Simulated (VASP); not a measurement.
# Mg2NCl (R-3m) in VASP: single point with PBEsol

Aim: the single point of Mg2NCl with PBEsol.

All numbers are computed with VASP 6.6.1; they aren't measurements. Logs are shortened: lines on timing, memory, paths and dates and some standing lists are left out, and cuts for length are marked.

## Step 1: The cell of the first run

The structure is trigonal, space group R-3m (No. 166). The conventional cell has a = 3.321 Å, b = 3.321 Å, c = 18.009 Å, α = 90.00°, β = 90.00°, γ = 120.00°. Within 2.9 Å of Mg (site symmetry 3m) lie 3 N at 2.17 Å and 3 Cl at 2.76 Å and 3 Mg at 2.79 Å. Within 2.9 Å of N (site symmetry -3m) lie 6 Mg at 2.17 Å. Cl (site symmetry -3m) has 6 Mg at 2.76 Å and 6 Cl at 3.32 Å and 6 N at 3.56 Å within 3.6 Å.

## Step 2: Single point, PBEsol

Input file INCAR:

```
SYSTEM = Mg2NCl
PREC = Accurate ; ENCUT = 600
EDIFF = 1E-6 ; ISMEAR = 0
SIGMA = 0.1 ; LREAL = .FALSE.
LASPH = .TRUE. ; NELM = 120
ALGO = Normal ; ISIF = 2
LWAVE = .FALSE. ; LCHARG = .TRUE.
GGA = PS ; LELF = .TRUE.
LVHAR = .TRUE. ; ISYM = 0
NBANDS = 46 ; GGA_COMPAT = .FALSE.
```

Input file KPOINTS:

```
Automatic mesh
0
Gamma
  3 3 2
  0 0 0.5
```

Input file POSCAR:

```
Mg2NCl
1.0
    3.3213332322      5.7527179070      0.0000000000
   -3.3213332322      5.7527179070      0.0000000000
    0.0000000000      3.8351452713      6.0029770000
Mg N Cl
8 4 4
Direct
    0.7771850000      0.7771850000      0.6684450000
    0.7771850000      0.2771850000      0.6684450000
    0.2771850000      0.7771850000      0.6684450000
    0.2771850000      0.2771850000      0.6684450000
    0.2228150000      0.2228150000      0.3315550000
    0.2228150000      0.7228150000      0.3315550000
    0.7228150000      0.2228150000      0.3315550000
    0.7228150000      0.7228150000      0.3315550000
    0.5000000000      0.5000000000      0.5000000000
    0.5000000000      0.0000000000      0.5000000000
    0.0000000000      0.5000000000      0.5000000000
    0.0000000000      0.0000000000      0.5000000000
    0.0000000000      0.0000000000      0.0000000000
    0.0000000000      0.5000000000      0.0000000000
    0.5000000000      0.0000000000      0.0000000000
    0.5000000000      0.5000000000      0.0000000000
```

Potentials or basis: VASP PAW PBE potentials, release 64 (Mg, N, Cl).

On the command line:

```bash
cat potpaw_PBE.64/Mg/POTCAR potpaw_PBE.64/N/POTCAR potpaw_PBE.64/Cl/POTCAR > POTCAR
mpirun -np 1 vasp_std > vasp.out
```

OUTCAR:

```text
SYSTEM = Mg2NCl
   PREC = Accurate
   ENCUT = 600
   EDIFF = 1E-6
   ISMEAR = 0
   LREAL = .FALSE.
   LASPH = .TRUE.
   NELM = 120
   ISIF = 2
   GGA = PS
   ISYM = 0

 ion  position               nearest neighbor table
   1  0.777  0.777  0.668-  12 2.17  11 2.17  10 2.17  14 2.76  15 2.76  16 2.76   8 2.79   7 2.79
                             6 2.79   3 3.32   2 3.32   2 3.32   3 3.32   4 3.32   4 3.32
   2  0.777  0.277  0.668-  11 2.17   9 2.17  12 2.17  13 2.76  16 2.76  15 2.76   7 2.79   5 2.79
                             8 2.79   4 3.32   1 3.32   1 3.32   4 3.32   3 3.32   3 3.32
   3  0.277  0.777  0.668-  10 2.17   9 2.17  12 2.17  13 2.76  16 2.76  14 2.76   6 2.79   5 2.79
                             8 2.79   4 3.32   1 3.32   4 3.32   1 3.32   2 3.32   2 3.32
   4  0.277  0.277  0.668-   9 2.17  10 2.17  11 2.17  14 2.76  15 2.76  13 2.76   5 2.79   6 2.79
                             7 2.79   3 3.32   2 3.32   3 3.32   2 3.32   1 3.32   1 3.32
   5  0.223  0.223  0.332-  12 2.17  11 2.17  10 2.17  14 2.76  15 2.76  16 2.76   4 2.79   3 2.79
                             2 2.79   6 3.32   7 3.32   6 3.32   7 3.32   8 3.32   8 3.32
   6  0.223  0.723  0.332-  11 2.17   9 2.17  12 2.17  13 2.76  16 2.76  15 2.76   3 2.79   1 2.79
                             4 2.79   5 3.32   8 3.32   5 3.32   8 3.32   7 3.32   7 3.32
   7  0.723  0.223  0.332-  10 2.17   9 2.17  12 2.17  13 2.76  16 2.76  14 2.76   2 2.79   1 2.79
                             4 2.79   5 3.32   8 3.32   8 3.32   5 3.32   6 3.32   6 3.32
   8  0.723  0.723  0.332-   9 2.17  10 2.17  11 2.17  14 2.76  15 2.76  13 2.76   1 2.79   2 2.79
                             3 2.79   6 3.32   7 3.32   7 3.32   6 3.32   5 3.32   5 3.32
   9  0.500  0.500  0.500-   4 2.17   8 2.17   2 2.17   6 2.17   7 2.17   3 2.17
  10  0.500  0.000  0.500-   3 2.17   7 2.17   4 2.17   5 2.17   1 2.17   8 2.17
  11  0.000  0.500  0.500-   2 2.17   6 2.17   4 2.17   5 2.17   1 2.17   8 2.17
  12  0.000  0.000  0.500-   1 2.17   5 2.17   3 2.17   2 2.17   6 2.17   7 2.17
  13  0.000  0.000  0.000-   2 2.76   3 2.76   6 2.76   7 2.76   4 2.76   8 2.76
  14  0.000  0.500  0.000-   1 2.76   4 2.76   5 2.76   8 2.76   7 2.76   3 2.76
  15  0.500  0.000  0.000-   1 2.76   4 2.76   5 2.76   8 2.76   6 2.76   2 2.76
  16  0.500  0.500  0.000-   2 2.76   3 2.76   6 2.76   7 2.76   1 2.76   5 2.76

IMPORTANT INFORMATION: All symmetrisations will be switched off!
NOSYMM: (Re-)initialisation of all symmetry stuff for point group C_1.

----------------------------------------------------------------------------------------

                                     Primitive cell

  volume of cell :     229.3941

  direct lattice vectors                    reciprocal lattice vectors
     3.321333232  5.752717907  0.000000000     0.150541956  0.086915439 -0.055528004
    -3.321333232  5.752717907  0.000000000    -0.150541956  0.086915439 -0.055528004
     0.000000000  3.835145271  6.002977000     0.000000000  0.000000000  0.166584013

  length of vectors
     6.642666464  6.642666464  7.123487356     0.182484337  0.182484337  0.166584013

  position of ions in fractional coordinates (direct lattice)
     0.777185000  0.777185000  0.668445000
     0.777185000  0.277185000  0.668445000
     0.277185000  0.777185000  0.668445000
     0.277185000  0.277185000  0.668445000
     0.222815000  0.222815000  0.331555000
     0.222815000  0.722815000  0.331555000
[... 8 lines left out ...]
     0.500000000  0.000000000  0.000000000
     0.500000000  0.500000000  0.000000000

  ion indices of the primitive-cell ions
   primitive index   ion index
                 1           1
                 2           2
                 3           3
                 4           4
                 5           5
                 6           6
[... 8 lines left out ...]
                15          15
                16          16

----------------------------------------------------------------------------------------

 KPOINTS: Automatic mesh

Automatic generation of k-mesh.
 Grid dimensions read from file:
 generate k-points for:    3    3    2

 Generating k-lattice:

  Cartesian coordinates                     Fractional coordinates (reciprocal lattice)
     0.050180652  0.028971813 -0.018509335     0.333333333  0.000000000 -0.000000000
    -0.050180652  0.028971813 -0.018509335     0.000000000  0.333333333 -0.000000000
     0.000000000  0.000000000  0.083292007     0.000000000  0.000000000  0.500000000

  Length of vectors
     0.060828112  0.060828112  0.083292007

  Shift w.r.t. Gamma in fractional coordinates (k-lattice)
     0.000000000  0.000000000  0.500000000

 -----------------------------------------------------------------------------
|                                                                             |
|           W    W    AA    RRRRR   N    N  II  N    N   GGGG   !!!           |
|           W    W   A  A   R    R  NN   N  II  NN   N  G    G  !!!           |
|           W    W  A    A  R    R  N N  N  II  N N  N  G       !!!           |
|           W WW W  AAAAAA  RRRRR   N  N N  II  N  N N  G  GGG   !            |
[... 15 lines left out ...]

 Subroutine IBZKPT returns following result:
 ===========================================

 Found      9 irreducible k-points:

 Following reciprocal coordinates:
            Coordinates               Weight
  0.000000  0.000000  0.250000      2.000000
  0.333333  0.000000  0.250000      2.000000
 -0.333333  0.000000  0.250000      2.000000
  0.000000  0.333333  0.250000      2.000000
  0.333333  0.333333  0.250000      2.000000
 -0.333333  0.333333  0.250000      2.000000
  0.000000 -0.333333  0.250000      2.000000
  0.333333 -0.333333  0.250000      2.000000
 -0.333333 -0.333333  0.250000      2.000000
   k-points           NKPTS =      9   k-points in BZ     NKDIM =      9   number of bands    NBANDS=     46
   number of dos      NEDOS =    301   number of ions     NIONS =     16
   total plane-waves  NPLWV = 174960
   dimension x,y,z NGX =    54 NGY =   54 NGZ =   60
   dimension x,y,z NGXF=   108 NGYF=  108 NGZF=  120
   ions per type =               8   4   4
   NGX,Y,Z   is equivalent  to a cutoff of  13.51, 13.51, 14.00 a.u.
   NGXF,Y,Z  is equivalent  to a cutoff of  27.03, 27.03, 28.01 a.u.
 SYSTEM =  Mg2NCl
   PREC   = accura    normal or accurate (medium, high low for compatibility)
   ISTART =      0    job   : 0-new  1-cont  2-samecut
   ICHARG =      2    charge: 1-file 2-atom 10-const
   ISPIN  =      1    spin polarized calculation?
   LNONCOLLINEAR =      F non collinear calculations
   LSORBIT =      F    spin-orbit coupling
   LASPH  =      T    aspherical Exc in radial PAW
   ENCUT  =  600.0 eV  44.10 Ry    6.64 a.u.  13.27 13.27 14.23*2*pi/ulx,y,z
   NELM   =    120;   NELMIN=  2; NELMDL= -5     # of ELM steps
   EDIFF  = 0.1E-05   stopping-criterion for ELM
   LREAL  =      F    real-space projection
   EDIFFG = 0.1E-04   stopping-criterion for IOM
   NSW    =      0    number of steps for IOM
   IBRION =     -1    ionic relax: 0-MD 1-quasi-New 2-CG
   NFREE  =      0    steps in history (QN), initial steepest desc. (CG)
   ISIF   =      2    stress and relaxation
   ISYM   =      0    0-nonsym 1-usesym 2-fastsym
   POTIM  = 0.5000    time-step for ionic-motion
   TEBEG  =    0.0;   TEEND  =   0.0 temperature during run
   PSTRESS=    0.0 pullay stress
   NELECT =      64.0000    total number of electrons
   NUPDOWN=      -1.0000    fix difference up-down
   EMIN   =  10.00;   EMAX   =-10.00  energy-range for DOS
   EFERMI =   0.00;   METHOD = LEGACY
   ISMEAR =     0;   SIGMA  =   0.10  broadening in eV -4-tet -1-fermi 0-gaus
   EFERMI_NEDOS =   21; number of points for ismear=-14 and -15
   IALGO  =     38    algorithm
   IMIX   =      4    mixing-type and parameters
     AMIX     =   0.40;   BMIX     =  1.00
     AMIX_MAG =   1.60;   BMIX_MAG =  1.00
  volume/ion in A,a.u.               =      14.34        96.75
  Fermi-wavevector in a.u.,A,eV,Ry     =   1.069730  2.021496 15.569443  1.144322
  Thomas-Fermi vector in A             =   2.205418
   LORBIT       =      0    0 simple, 1 ext, 2 COOP (PROOUT), +10 PAW based schemes
   GGA     = PS    functional components
   LHFCALC =     F    Hartree Fock is set to
   AEXX    =    0.0000 exact exchange contribution
   IVDW    =     0    specifies the selected vdW correction
   LEPSILON=     F    determine dielectric tensor
   LRPA    =     F    only Hartree local field effects (RPA)
 non-spin polarized calculation
 Gauss-broadening in eV      SIGMA  =   0.10
  energy-cutoff  :      600.00
  volume of cell :      229.39
 maximum number of plane-waves:      7663
 NGX is ok and might be reduce to    54

 number of electron      64.0000000 magnetization

 Free energy of the ion-electron system (eV)
  ---------------------------------------------------
  ext. energy  EPLUGINS =         0.00000000
  ---------------------------------------------------
  free energy    TOTEN  =       -75.78033926 eV

  energy without entropy =      -75.78033926  energy(sigma->0) =      -75.78033926

 E-fermi :   4.3543     XC(G=0): -10.1010

 val. band max:        3.9112821382   @ k =   0.0000   0.0000   0.2500
 cond. band min:       7.0732781725   @ k =   0.0000   0.0000   0.2500
 fundamental gap:      3.1619960343
 Fermi energy:         4.3543466522

 k-point     1 :       0.0000    0.0000    0.2500
  band No.  band energies     occupation
      1     -12.5165      2.00000
      2     -11.6269      2.00000
      3     -11.6269      2.00000
      4     -11.6269      2.00000
      5      -8.8278      2.00000
      6      -7.8328      2.00000
[... 412 lines left out ...]
     43      10.3309      0.00000
     44      10.6360      0.00000
 [bands above 44 left out]

------------------------ aborting loop because EDIFF is reached ----------------------------------------

  FORCE on cell =-STRESS in cart. coord.  units (eV):
  Direction    XX          YY          ZZ          XY          YZ          ZX
  --------------------------------------------------------------------------------------
  -------------------------------------------------------------------------------------
  Total       -4.3317443     -4.3948785     -4.0488220     -0.0000022     -0.1664079      0.0000035
  in kB      -30.2545841    -30.6955384    -28.2785452     -0.0000156     -1.1622573      0.0000242
  external PRESSURE =     -29.7428893 kB  Pullay stress =       0.0000000 kB

 VOLUME and BASIS-vectors are now :
 -----------------------------------------------------------------------------
  energy-cutoff  :      600.00
  volume of cell :      229.39
      direct lattice vectors                 reciprocal lattice vectors
     3.321333232  5.752717907  0.000000000     0.150541956  0.086915439 -0.055528004
    -3.321333232  5.752717907  0.000000000    -0.150541956  0.086915439 -0.055528004
     0.000000000  3.835145271  6.002977000     0.000000000  0.000000000  0.166584013

 POSITION                                       TOTAL-FORCE (eV/Angst)
 -----------------------------------------------------------------------------------
      0.00000     11.50544      4.01266        -0.000001      0.000307     -0.061937
      1.66067      8.62908      4.01266         0.000004      0.000303     -0.061935
     -1.66067      8.62908      4.01266        -0.000004      0.000304     -0.061936
      0.00000      5.75272      4.01266         0.000001      0.000302     -0.061933
      0.00000      3.83515      1.99032         0.000001     -0.000307      0.061938
     -1.66067      6.71150      1.99032        -0.000003     -0.000303      0.061934
[... 8 lines left out ...]
      1.66067      2.87636      0.00000        -0.000002      0.000004     -0.000002
      0.00000      5.75272      0.00000        -0.000000     -0.000002     -0.000003
 -----------------------------------------------------------------------------------
    total drift:                               -0.000002     -0.000002     -0.000002

  FREE ENERGIE OF THE ION-ELECTRON SYSTEM (eV)
  ---------------------------------------------------
  free  energy   TOTEN  =       -75.7803392622 eV

  energy  without entropy=      -75.7803392622  energy(sigma->0) =      -75.78033926
```

It took 5.4 min on 1 thread of Intel Xeon 8481C, shared host; peak memory 0.46 GiB.

Results:

```
Free energy            : -75.7803 eV
Pressure               : -3.0 GPa
Largest force          : 0.062 eV/Å
Band gap on the k mesh : 3.16 eV
```

Forces in eV/Å, atoms in the order of the input:
```
Mg   0.000  0.000 -0.062
Mg   0.000  0.000 -0.062
Mg   0.000  0.000 -0.062
Mg   0.000  0.000 -0.062
Mg   0.000  0.000  0.062
Mg   0.000  0.000  0.062
Mg   0.000  0.000  0.062
Mg   0.000  0.000  0.062
N    0.000  0.000  0.000
N    0.000  0.000  0.000
N    0.000  0.000  0.000
N    0.000  0.000  0.000
Cl   0.000  0.000  0.000
Cl   0.000  0.000  0.000
Cl   0.000  0.000  0.000
Cl   0.000  0.000  0.000
```

Caveat: the k points lie up to 0.52 Å⁻¹ apart; the PAW data sets were made with another functional, which shifts forces and pressure a little; a shifted mesh leaves out Γ, where band edges can lie. A k mesh can miss the band edges.
